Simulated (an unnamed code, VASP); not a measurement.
## NaCl in VASP and in the unnamed code

Contents of INCAR:

```
SYSTEM = NaCl
PREC = Accurate
ENCUT = 500
EDIFF = 1E-6
ISMEAR = 0
SIGMA = 0.02
LREAL = .FALSE.
LASPH = .TRUE.
NELM = 120
ALGO = Normal
ISIF = 2
LWAVE = .FALSE.
LCHARG = .TRUE.
GGA = PS
LELF = .TRUE.
LVHAR = .TRUE.
NBANDS = 14
GGA_COMPAT = .FALSE.
```

KPOINTS

```
regular mesh
0
G
  8 8 8
  0 0 0
```

The input POSCAR:

```
NaCl
1.0
    0.0000000000      2.8317500000      2.8317500000
    2.8317500000      0.0000000000      2.8317500000
    2.8317500000      2.8317500000      0.0000000000
Na Cl
1 1
Direct
    0.0000000000      0.0000000000      0.0000000000
    0.5397280833      0.5397280833      0.4602719167
```

Input for the unnamed code:

```yaml
crystal:
  lattice:
    - [0.0, 2.83175, 2.83175]
    - [2.83175, 0.0, 2.83175]
    - [2.83175, 2.83175, 0.0]
  atoms:
    - { symbol: Na, position: [0.0, 0.0, 0.0] }
    - { symbol: Cl, position: [0.5397280833, 0.5397280833, 0.4602719167] }
basis:
  ecutwfc: "51.4 Ry"
kpoints:
  mp_grid: { grid: [8, 8, 8] }
hamiltonian:
  xc: pbesol
scf:
  occupations: { method: gaussian, width: 0.05 }
output:
  forces: true
  eigenvalues: true
  stress: true
```

Alike in both runs: task single point; functional PBEsol; k mesh 8 × 8 × 8; no spin polarisation.

|  | VASP | unnamed code |
| --- | --- | --- |
| version | VASP 6.6.1 | unnamed code |
| potentials or method | VASP PAW PBE potentials, release 64 (Na_pv, Cl) | scalar-relativistic, plane waves, PAW |
| plane-wave cutoff (eV) | 500 | 699 |
| occupations | gaussian, width 0.02 eV | gaussian, width 0.05 eV |
| valence electrons in the cell | 14 | 16 |

The unnamed code gave:

```
gap on the k mesh at the Fermi level (eV)                     : 4.90
pressure (GPa)                                                : -0.2
traceless stress, the component that is largest in VASP (GPa) : 1.26
rms of the force components (eV/Å)                            : 0.194
```

**Question.** What did VASP give for the same quantities?

**Answer.** gap on the k mesh at the Fermi level (eV): 4.89; pressure (GPa): -0.2; traceless stress, the component that is largest in VASP (GPa): 1.28; rms of the force components (eV/Å): 0.198.

VASP's potentials were made for PBE, not for PBEsol. Atom by atom the forces differ by 0.004 eV/Å (rms over components). VASP's potentials hold 14 valence electrons a cell and the unnamed code's 16, so a difference there can come from the potentials and not from the codes.

Time and hardware:

|  | VASP | unnamed code |
| --- | --- | --- |
| wall time | not given | 5.5 s |
| run on | 1 core | 1 thread |
| processor | Intel Xeon Platinum 8375C (Ice Lake) | not recorded |
| launch command | `mpirun -np 1 vasp_std > vasp.out` | `dft run input.yaml --threads 1 --pin off --max-ram 1331MiB --backend cpu --events-out ev --progress --plain --runs-dir out` |

Each run was timed once on a shared host, so it is rough. A run may also have computed things that aren't shown. The unnamed code was a development build.
